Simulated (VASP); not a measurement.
# CsSnI3 (P4/mmm) in VASP: notebook

CsSnI3 is run at these levels: PBEsol; tasks: single point.

Everything below comes from runs of VASP 6.6.1. Logs are shortened: lines on timing, memory, paths and dates and some standing lists are left out, and cuts for length are marked.

## 1. The cell of the first run

Symmetry: P4/mmm, No. 123, tetragonal system. The conventional cell has a = 6.379 Å, b = 6.379 Å, c = 6.088 Å, α = 90.00°, β = 90.00°, γ = 90.00°. Cs (site symmetry 4/mmm) has 12 I at 4.41 to 4.51 Å and 8 Sn at 5.44 Å within 5.8 Å. Within 4.0 Å of Sn (site symmetry 4/mmm) lie 6 I at 3.04 to 3.19 Å. Within 4.2 Å of I (site symmetry mmm) lie 2 Sn at 3.19 Å. I (site symmetry 4/mmm) has 2 Sn at 3.04 Å within 4.0 Å.

## 2. Single point, PBEsol (biaxial strain in the a-b plane: +4.0 %, then relaxed in part)

Input file INCAR:

```
SYSTEM = CsSnI3
PREC = Accurate ; ENCUT = 520
EDIFF = 1E-7 ; ISMEAR = 0
SIGMA = 0.01 ; LREAL = .FALSE.
LASPH = .TRUE. ; NELM = 80
ALGO = Normal ; ISIF = 2
LWAVE = .FALSE. ; LCHARG = .TRUE.
GGA = PS ; LELF = .TRUE.
LVHAR = .TRUE. ; NBANDS = 30
```

Input file KPOINTS:

```
Automatic mesh
0
G
  6 6 6
  0 0 0
```

Input file POSCAR:

```
CsSnI3
1.0
    6.3794342389      0.0000000000      0.0000000000
    0.0000000000      6.3794342389      0.0000000000
    0.0000000000      0.0000000000      6.0877073143
Cs Sn I
1 1 3
Direct
    0.0000000000      0.0000000000      0.0000000000
    0.5000000000      0.5000000000      0.5000000000
    0.0000000000      0.5000000000      0.5000000000
    0.5000000000      0.0000000000      0.5000000000
    0.5000000000      0.5000000000      0.0000000000
```

Potentials or basis: VASP PAW PBE potentials, release 64 (Cs_sv, Sn_d, I).

The run is started by

```
cat potpaw_PBE.64/Cs_sv/POTCAR potpaw_PBE.64/Sn_d/POTCAR potpaw_PBE.64/I/POTCAR > POTCAR
mpirun -np 1 vasp_std > vasp.out
```

OUTCAR:

```text
SYSTEM = CsSnI3
   PREC = Accurate
   ENCUT = 520
   EDIFF = 1E-7
   ISMEAR = 0
   LREAL = .FALSE.
   LASPH = .TRUE.
   NELM = 80
   ISIF = 2
   GGA = PS

 ion  position               nearest neighbor table
   1  0.000  0.000  0.000-
   2  0.500  0.500  0.500-   5 3.04   5 3.04   3 3.19   4 3.19   4 3.19   3 3.19
   3  0.000  0.500  0.500-   2 3.19   2 3.19
   4  0.500  0.000  0.500-   2 3.19   2 3.19
   5  0.500  0.500  0.000-   2 3.04   2 3.04

  LATTYP: Found a simple tetragonal cell.
 ALAT       =     6.3794342389
 C/A-ratio  =     0.9542707216

  Lattice vectors:

 A1 = (   6.3794342389,   0.0000000000,   0.0000000000)
 A2 = (   0.0000000000,   6.3794342389,   0.0000000000)
 A3 = (   0.0000000000,   0.0000000000,   6.0877073143)

Analysis of symmetry for initial positions (statically):
=====================================================================
 Subroutine PRICEL returns:
 Original cell was already a primitive cell.

 Routine SETGRP: Setting up the symmetry group for a
 simple tetragonal supercell.

 Subroutine GETGRP returns: Found 16 space group operations
 (whereof 16 operations were pure point group operations)
 out of a pool of 16 trial point group operations.

The static configuration has the point symmetry D_4h.

Analysis of symmetry for dynamics (positions and initial velocities):
=====================================================================
 Subroutine PRICEL returns:
 Original cell was already a primitive cell.

 Routine SETGRP: Setting up the symmetry group for a
 simple tetragonal supercell.

 Subroutine GETGRP returns: Found 16 space group operations
 (whereof 16 operations were pure point group operations)
 out of a pool of 16 trial point group operations.

The dynamic configuration has the point symmetry D_4h.

 Subroutine INISYM returns: Found 16 space group operations
 (whereof 16 operations are pure point group operations),
 and found     1 'primitive' translations

----------------------------------------------------------------------------------------

                                     Primitive cell

  volume of cell :     247.7525

[... 86 lines left out ...]
   ISTART =      0    job   : 0-new  1-cont  2-samecut
   ICHARG =      2    charge: 1-file 2-atom 10-const
   ISPIN  =      1    spin polarized calculation?
   LNONCOLLINEAR =      F non collinear calculations
   LSORBIT =      F    spin-orbit coupling
   LASPH  =      T    aspherical Exc in radial PAW
   ENCUT  =  520.0 eV  38.22 Ry    6.18 a.u.  11.86 11.86 11.32*2*pi/ulx,y,z
   NELM   =     80;   NELMIN=  2; NELMDL= -5     # of ELM steps
   EDIFF  = 0.1E-06   stopping-criterion for ELM
   LREAL  =      F    real-space projection
   EDIFFG = 0.1E-05   stopping-criterion for IOM
   NSW    =      0    number of steps for IOM
   IBRION =     -1    ionic relax: 0-MD 1-quasi-New 2-CG
   NFREE  =      0    steps in history (QN), initial steepest desc. (CG)
   ISIF   =      2    stress and relaxation
   ISYM   =      2    0-nonsym 1-usesym 2-fastsym
   POTIM  = 0.5000    time-step for ionic-motion
   TEBEG  =    0.0;   TEEND  =   0.0 temperature during run
   PSTRESS=    0.0 pullay stress
   NELECT =      44.0000    total number of electrons
   NUPDOWN=      -1.0000    fix difference up-down
   EMIN   =  10.00;   EMAX   =-10.00  energy-range for DOS
   EFERMI =   0.00;   METHOD = LEGACY
   ISMEAR =     0;   SIGMA  =   0.01  broadening in eV -4-tet -1-fermi 0-gaus
   EFERMI_NEDOS =   21; number of points for ismear=-14 and -15
   IALGO  =     38    algorithm
   IMIX   =      4    mixing-type and parameters
     AMIX     =   0.40;   BMIX     =  1.00
     AMIX_MAG =   1.60;   BMIX_MAG =  1.00
  volume/ion in A,a.u.               =      49.55       334.38
  Fermi-wavevector in a.u.,A,eV,Ry     =   0.920209  1.738942 11.521198  0.846784
  Thomas-Fermi vector in A             =   2.045489
   LORBIT       =      0    0 simple, 1 ext, 2 COOP (PROOUT), +10 PAW based schemes
   GGA     = PS    functional components
   LHFCALC =     F    Hartree Fock is set to
   AEXX    =    0.0000 exact exchange contribution
   IVDW    =     0    specifies the selected vdW correction
   LEPSILON=     F    determine dielectric tensor
   LRPA    =     F    only Hartree local field effects (RPA)
 non-spin polarized calculation
 Gauss-broadening in eV      SIGMA  =   0.01
  energy-cutoff  :      520.00
  volume of cell :      247.75
 maximum number of plane-waves:      6699
 NGX is ok and might be reduce to    48

 number of electron      44.0000013 magnetization

 Free energy of the ion-electron system (eV)
  ---------------------------------------------------
  ext. energy  EPLUGINS =         0.00000000
  ---------------------------------------------------
  free energy    TOTEN  =       -14.98637273 eV

  energy without entropy =      -14.98637273  energy(sigma->0) =      -14.98637273

 E-fermi :   2.4188     XC(G=0):  -7.5357

 val. band max:        2.3659884022   @ k =   0.5000   0.5000   0.5000
 cond. band min:       2.6497522084   @ k =   0.5000   0.5000   0.5000
 fundamental gap:      0.2837638062
 Fermi energy:         2.4187962580

 k-point     1 :       0.0000    0.0000    0.0000
  band No.  band energies     occupation
      1     -19.7880      2.00000
      2     -19.5494      2.00000
      3     -19.5475      2.00000
      4     -19.5372      2.00000
      5     -19.5268      2.00000
      6     -19.5268      2.00000
[... 781 lines left out ...]
     29       7.1911      0.00000
     30       7.3355      0.00000

 [... further k-points ...]
[... 5 lines left out ...]
  --------------------------------------------------------------------------------------
  -------------------------------------------------------------------------------------
  Total       -2.3026692     -2.3026692      0.0107231      0.0000000      0.0000000      0.0000000
  in kB      -14.8910061    -14.8910061      0.0693447      0.0000000      0.0000000      0.0000000
  external PRESSURE =      -9.9042225 kB  Pullay stress =       0.0000000 kB

 VOLUME and BASIS-vectors are now :
 -----------------------------------------------------------------------------
  energy-cutoff  :      520.00
  volume of cell :      247.75
      direct lattice vectors                 reciprocal lattice vectors
     6.379434239  0.000000000  0.000000000     0.156753712  0.000000000  0.000000000
     0.000000000  6.379434239  0.000000000     0.000000000  0.156753712  0.000000000
     0.000000000  0.000000000  6.087707314     0.000000000  0.000000000  0.164265453

 POSITION                                       TOTAL-FORCE (eV/Angst)
 -----------------------------------------------------------------------------------
      0.00000      0.00000      0.00000         0.000000      0.000000      0.000000
      3.18972      3.18972      3.04385         0.000000      0.000000      0.000000
      0.00000      3.18972      3.04385         0.000000      0.000000      0.000000
      3.18972      0.00000      3.04385         0.000000      0.000000      0.000000
      3.18972      3.18972      0.00000         0.000000      0.000000      0.000000
 -----------------------------------------------------------------------------------
    total drift:                                0.000000     -0.000000     -0.000000

  FREE ENERGIE OF THE ION-ELECTRON SYSTEM (eV)
  ---------------------------------------------------
  free  energy   TOTEN  =       -14.9863727257 eV

  energy  without entropy=      -14.9863727257  energy(sigma->0) =      -14.98637273
```

OSZICAR:

```text
N       E                     dE             d eps       ncg     rms          rms(c)
DAV:   1     0.339553451994E+03    0.33955E+03   -0.17990E+04  2406   0.132E+03
DAV:   2     0.279923783723E+02   -0.31156E+03   -0.29850E+03  2802   0.273E+02
DAV:   3    -0.134954684223E+02   -0.41488E+02   -0.40877E+02  2868   0.112E+02
DAV:   4    -0.152163377805E+02   -0.17209E+01   -0.17164E+01  3032   0.268E+01
DAV:   5    -0.152739806851E+02   -0.57643E-01   -0.57637E-01  3550   0.465E+00    0.415E+00
DAV:   6    -0.150091439836E+02    0.26484E+00   -0.40525E-01  3084   0.351E+00    0.262E+00
DAV:   7    -0.149837098344E+02    0.25434E-01   -0.27851E-01  3068   0.219E+00    0.922E-01
DAV:   8    -0.149862656578E+02   -0.25558E-02   -0.43221E-02  2884   0.154E+00    0.292E-01
DAV:   9    -0.149861690985E+02    0.96559E-04   -0.46625E-03  3044   0.499E-01    0.107E-01
DAV:  10    -0.149863210852E+02   -0.15199E-03   -0.68863E-04  2916   0.151E-01    0.408E-02
DAV:  11    -0.149863801584E+02   -0.59073E-04   -0.37072E-04  3138   0.119E-01    0.436E-02
DAV:  12    -0.149863752120E+02    0.49464E-05   -0.38381E-05  3042   0.265E-02    0.259E-02
DAV:  13    -0.149863734035E+02    0.18085E-05   -0.44839E-06  3054   0.124E-02    0.772E-03
DAV:  14    -0.149863727508E+02    0.65273E-06   -0.19846E-06  3258   0.103E-02    0.407E-03
DAV:  15    -0.149863727257E+02    0.25052E-07   -0.43461E-07  2740   0.349E-03
   1 F= -.14986373E+02 E0= -.14986373E+02  d E =-.202271E-16
```

Run time: 2.2 min. Hardware: 1 thread of AMD EPYC 9R45 (Zen 5), shared host; peak memory 0.47 GiB.

What came out:

- Free energy: -14.9864 eV
- Pressure: -1.0 GPa
- Band gap on the k mesh: 0.28 eV

Caveat: the cell differs from its parent crystal (biaxial strain in the a-b plane: +4.0 %, then relaxed in part); semilocal functionals underestimate gaps, and a narrow one can read as zero; the PAW data sets were made with another functional, which shifts forces and pressure a little; spin-orbit coupling is left out, which moves the levels of the heavy elements.

## 3. Single point, PBEsol

Input file INCAR:

```
ALGO = Normal
EDIFF = 1E-6
ENCUT = 520
GGA = PS
ISIF = 2
ISMEAR = 0
LASPH = T
LCHARG = F
LREAL = F
LWAVE = F
NBANDS = 30
NELM = 80
PREC = Accurate
SIGMA = 0.01
```

Input file KPOINTS:

```
k-points
0
Gamma
  6 6 6
```

POSCAR is that of step 2.

Potentials or basis: VASP PAW PBE potentials, release 64 (Cs_sv, Sn_d, I).

The run is started by

```
cat potpaw_PBE.64/Cs_sv/POTCAR potpaw_PBE.64/Sn_d/POTCAR potpaw_PBE.64/I/POTCAR > POTCAR
mpirun -np 1 vasp_std > vasp.out
```

OUTCAR:

```text
EDIFF = 1E-6
   ENCUT = 520
   GGA = PS
   ISIF = 2
   ISMEAR = 0
   LASPH = T
   LREAL = F
   NELM = 80
   PREC = Accurate

 ion  position               nearest neighbor table
   1  0.000  0.000  0.000-
   2  0.500  0.500  0.500-   5 3.04   5 3.04   3 3.19   4 3.19   4 3.19   3 3.19
   3  0.000  0.500  0.500-   2 3.19   2 3.19
   4  0.500  0.000  0.500-   2 3.19   2 3.19
   5  0.500  0.500  0.000-   2 3.04   2 3.04

  LATTYP: Found a simple tetragonal cell.
 ALAT       =     6.3794342389
 C/A-ratio  =     0.9542707216

  Lattice vectors:

 A1 = (   6.3794342389,   0.0000000000,   0.0000000000)
 A2 = (   0.0000000000,   6.3794342389,   0.0000000000)
 A3 = (   0.0000000000,   0.0000000000,   6.0877073143)

Analysis of symmetry for initial positions (statically):
=====================================================================
 Subroutine PRICEL returns:
 Original cell was already a primitive cell.

[... 173 lines left out ...]

  energy without entropy =      -14.98637273  energy(sigma->0) =      -14.98637273

 E-fermi :   2.4190     XC(G=0):  -7.5358

 val. band max:        2.3659561804   @ k =   0.5000   0.5000   0.5000
 cond. band min:       2.6497989541   @ k =   0.5000   0.5000   0.5000
 fundamental gap:      0.2838427737
 Fermi energy:         2.4190342139

 k-point     1 :       0.0000    0.0000    0.0000
  band No.  band energies     occupation
      1     -19.7879      2.00000
      2     -19.5490      2.00000
      3     -19.5471      2.00000
      4     -19.5368      2.00000
      5     -19.5265      2.00000
      6     -19.5265      2.00000
[... 781 lines left out ...]
     29       7.1912      0.00000
     30       7.3355      0.00000

 [... further k-points ...]

------------------------ aborting loop because EDIFF is reached ----------------------------------------

  FORCE on cell =-STRESS in cart. coord.  units (eV):
  Direction    XX          YY          ZZ          XY          YZ          ZX
  --------------------------------------------------------------------------------------
  -------------------------------------------------------------------------------------
  Total       -2.3076905     -2.3076905      0.0054546      0.0000000      0.0000000      0.0000000
  in kB      -14.9234781    -14.9234781      0.0352742      0.0000000      0.0000000      0.0000000
  external PRESSURE =      -9.9372273 kB  Pullay stress =       0.0000000 kB

 VOLUME and BASIS-vectors are now :
 -----------------------------------------------------------------------------
  energy-cutoff  :      520.00
  volume of cell :      247.75
      direct lattice vectors                 reciprocal lattice vectors
     6.379434239  0.000000000  0.000000000     0.156753712  0.000000000  0.000000000
     0.000000000  6.379434239  0.000000000     0.000000000  0.156753712  0.000000000
     0.000000000  0.000000000  6.087707314     0.000000000  0.000000000  0.164265453

 POSITION                                       TOTAL-FORCE (eV/Angst)
 -----------------------------------------------------------------------------------
      0.00000      0.00000      0.00000         0.000000      0.000000      0.000000
      3.18972      3.18972      3.04385         0.000000      0.000000      0.000000
      0.00000      3.18972      3.04385         0.000000      0.000000      0.000000
      3.18972      0.00000      3.04385         0.000000      0.000000      0.000000
      3.18972      3.18972      0.00000         0.000000      0.000000      0.000000
 -----------------------------------------------------------------------------------
    total drift:                                0.000000     -0.000000     -0.000000

  FREE ENERGIE OF THE ION-ELECTRON SYSTEM (eV)
  ---------------------------------------------------
  free  energy   TOTEN  =       -14.9863727327 eV

  energy  without entropy=      -14.9863727327  energy(sigma->0) =      -14.98637273
```

Run time: 2 min. Hardware: 1 thread of AMD EPYC 9R45 (Zen 5), shared host; peak memory 0.47 GiB.

What came out:

* Free energy: -14.9864 eV
* Pressure: -1.0 GPa
* Band gap on the k mesh: 0.28 eV

Stress tensor (GPa, compression positive):
```
-1.49  0.00  0.00
 0.00 -1.49  0.00
 0.00  0.00  0.00
```

Caveat: semilocal functionals underestimate gaps, and a narrow one can read as zero; the PAW data sets were made with another functional, which shifts forces and pressure a little; spin-orbit coupling is left out, which moves the levels of the heavy elements. A k mesh can miss the band edges.

## 4. Single point, PBEsol (biaxial strain in the a-b plane: +6.0 %)

Input file INCAR:

```
SYSTEM = CsSnI3
PREC = Accurate
ENCUT = 520
EDIFF = 1E-7
ISMEAR = 0
SIGMA = 0.01
LREAL = .False.
LASPH = .True.
NELM = 100
ALGO = Normal
ISIF = 2
LWAVE = .False.
LCHARG = .False.
GGA = PS
NBANDS = 30
```

Input file KPOINTS:

```
Automatic mesh
0
Gamma
  6 6 6
  0 0 0
```

Edit POSCAR of step 3 so:

```diff
@@ -2,5 +2,5 @@
 1.0
-    6.3794342389      0.0000000000      0.0000000000
-    0.0000000000      6.3794342389      0.0000000000
-    0.0000000000      0.0000000000      6.0877073143
+    6.5021156666      0.0000000000      0.0000000000
+    0.0000000000      6.5021156666      0.0000000000
+    0.0000000000      0.0000000000      5.9132448137
 Cs Sn I
```

The run is started by

```
cat potpaw_PBE.64/Cs_sv/POTCAR potpaw_PBE.64/Sn_d/POTCAR potpaw_PBE.64/I/POTCAR > POTCAR
mpirun -np 1 vasp_std > vasp.out
```

Wall time 2 min (1 thread of AMD EPYC 9R45 (Zen 5), shared host); peak memory 0.47 GiB.

It converged, with:

```yaml
Free_energy: -14.8569 eV
Pressure: -0.9 GPa
Band_gap_on_the_k_mesh: 0.12 eV
```

Stress tensor (GPa, compression positive):
```
-1.92  0.00  0.00
 0.00 -1.92  0.00
 0.00  0.00  1.29
```

Levels at points of the mesh, in eV from the valence-band top:
```
           k point  band 19  band 20  band 21  band 22  band 23  band 24  band 25  band 26
(0.00, 0.00, 0.00)    -2.11    -2.06    -2.02    -2.02     2.13     3.11     3.30     3.35
(0.50, 0.00, 0.00)    -2.29    -2.14    -2.11    -1.74     1.07     3.49     3.68     3.85
(0.50, 0.50, 0.00)    -2.35    -2.35    -1.75    -1.19     0.83     0.83     4.20     4.37
(0.00, 0.00, 0.50)    -2.35    -2.18    -2.18    -1.06     1.25     3.47     3.47     3.89
(0.50, 0.00, 0.50)    -2.45    -2.40    -1.63    -0.53     0.49     1.04     3.24     4.15
(0.50, 0.50, 0.50)    -1.72    -1.61    -1.61     0.00     0.12     0.12     0.76     3.01
```

Caveat: the cell differs from its parent crystal (biaxial strain in the a-b plane: +6.0 %); semilocal functionals underestimate gaps, and a narrow one can read as zero; the PAW data sets were made with another functional, which shifts forces and pressure a little; spin-orbit coupling is left out, which moves the levels of the heavy elements.
